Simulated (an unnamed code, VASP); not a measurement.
## MgCd2SO2: VASP beside the unnamed code

```
Mg Cd S O
1.0
     3.55990    0.00000    0.00000
    -1.77995    3.08296    0.00000
     0.00000    0.00000    9.76101
Mg Cd S O
1 2 1 2
Direct
  0.00000 0.00000 0.00000
  0.33333 0.66667 0.68836
  0.66667 0.33333 0.31164
  0.00000 0.00000 0.50000
  0.00000 0.00000 0.81063
  0.00000 0.00000 0.18937
```

Alike in both runs: functional PBE; k mesh 12 × 12 × 4; occupations gaussian, width 0.1 eV; no spin polarisation.

The unnamed code relaxed the structure, and its values are those at the end. VASP's run is a single point on that final structure, the one shown.

|  | VASP | unnamed code |
| --- | --- | --- |
| version | VASP 6.6.1 | unnamed code |
| potentials or method | VASP PAW PBE potentials, release 64 (Mg, Cd, S, O) | scalar-relativistic, plane waves, PAW |
| plane-wave cutoff (eV) | 520 | 420 |
| valence electrons in the cell | 44 | 68 |

VASP gave:

* gap on the k mesh at the Fermi level (eV): none
* pressure (GPa): 0.4
* rms of the force components (eV/Å): 0.014

Problem. Which values does the unnamed code return?

Solution. gap on the k mesh at the Fermi level (eV): none; pressure (GPa): 0.0; rms of the force components (eV/Å): 0.001.

A gap of «none» marks a metal or a gap that the smearing closes. VASP's potentials hold 44 valence electrons a cell and the unnamed code's 68, so a difference there can come from the potentials and not from the codes.

Time and hardware:

|  | VASP | unnamed code |
| --- | --- | --- |
| wall time | not given | 172 s |
| run on | 1 core | 1 thread |
| processor | Intel Xeon 8259CL | Intel Xeon at 2.5 GHz (Skylake/Cascade Lake) |
| launch command | `mpirun -np 1 vasp_std > vasp.out` | `dft run input.yaml --threads 1 --pin off --max-ram 2560MiB --backend cpu --events-out ev --progress --plain --runs-dir out` |

Each time is that of a single run on a host shared with other jobs, which can slow it. The unnamed code's time covers its whole relaxation, of 5 steps. The unnamed code was a development build. These times show the scale of the cost.
